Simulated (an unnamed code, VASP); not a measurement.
# MgCd3Te4 in VASP and in the unnamed code

INCAR

```
SYSTEM = MgCd3Te4
ALGO = Normal ; EDIFF = 1E-6
ENCUT = 600 ; GGA = PE
GGA_COMPAT = .False. ; ISIF = 2
ISMEAR = 0 ; LASPH = .True.
LCHARG = .False. ; LREAL = .False.
LWAVE = .False. ; NBANDS = 41
NELM = 120 ; PREC = Accurate
SIGMA = 0.01
```

KPOINTS

```
k-points
0
Gamma
  6 6 2
  0 0 0
```

The input POSCAR:

```
MgCd3Te4
1.0
    4.6667929147      0.0000000000      0.0000000000
    0.0000000000      4.6667929147      0.0000000000
    0.0000000000      0.0000000000     13.1445745466
Mg Cd Te
1 3 4
Direct
    0.0000000000      0.0000000000      0.5000000000
    0.0000000000      0.0000000000      0.0000000000
    0.5000000000      0.5000000000      0.2524806394
    0.5000000000      0.5000000000      0.7475193606
    0.5000000000      0.0000000000      0.3792771938
    0.0000000000      0.5000000000      0.6207228062
    0.5000000000      0.0000000000      0.8737783366
    0.0000000000      0.5000000000      0.1262216634
```

Input for the unnamed code:

```yaml
crystal:
  lattice:
    - [4.6667929147, 0.0, 0.0]
    - [0.0, 4.6667929147, 0.0]
    - [0.0, 0.0, 13.1445745466]
  atoms:
    - { symbol: Mg, position: [0.0, 0.0, 0.5] }
    - { symbol: Cd, position: [0.0, 0.0, 0.0] }
    - { symbol: Cd, position: [0.5, 0.5, 0.2524806394] }
    - { symbol: Cd, position: [0.5, 0.5, 0.7475193606] }
    - { symbol: Te, position: [0.5, 0.0, 0.3792771938] }
    - { symbol: Te, position: [0.0, 0.5, 0.6207228062] }
    - { symbol: Te, position: [0.5, 0.0, 0.8737783366] }
    - { symbol: Te, position: [0.0, 0.5, 0.1262216634] }
basis:
  ecutwfc: 420
kpoints:
  mp_grid: { grid: [6, 6, 2] }
hamiltonian:
  xc: pbe
scf:
  occupations: { method: fixed }
  mixing: { algorithm: msr1, beta: 0.5 }
  eigensolver: { kind: davidson }
output:
  forces: true
  eigenvalues: true
  stress: true
```

Alike in both runs: task single point; functional PBE; k mesh 6 × 6 × 2; no spin polarisation.

```csv
,VASP,unnamed code
version,VASP 6.6.1,unnamed code
potentials or method,"VASP PAW PBE potentials, release 64 (Mg, Cd, Te)","scalar-relativistic, plane waves, PAW"
plane-wave cutoff (eV),600,420
occupations,"gaussian, width 0.01 eV",fixed
valence electrons in the cell,62,134
```

```csv
,VASP,unnamed code,unnamed code less VASP
gap on the k mesh at the Fermi level (eV),0.96,0.96,+0.003
pressure (GPa),0.1,0.0,-0.05
rms of the force components (eV/Å),0.005,0.000,-0.0046
```

Atom by atom the forces differ by 0.005 eV/Å (rms over components). VASP's potentials hold 62 valence electrons a cell and the unnamed code's 134, so a difference there can come from the potentials and not from the codes.

Spin-orbit coupling is off throughout.

Run times:

|  | VASP | unnamed code |
| --- | --- | --- |
| wall time | not given | 15 s |
| run on | 1 core | 4 threads |
| processor | virtual AMD Turin | Intel Xeon Platinum 8259CL (Skylake/Cascade Lake) |
| launch command | `mpirun -np 1 vasp_std > vasp.out` | `dft run input.yaml --threads 4 --pin off --max-ram 8192MiB --backend cpu --events-out ev --progress --plain --runs-dir out` |

Each run was timed once on a shared host, so it is rough. A time includes anything else that the run computed. The unnamed code was a development build. These times show the scale of the cost.
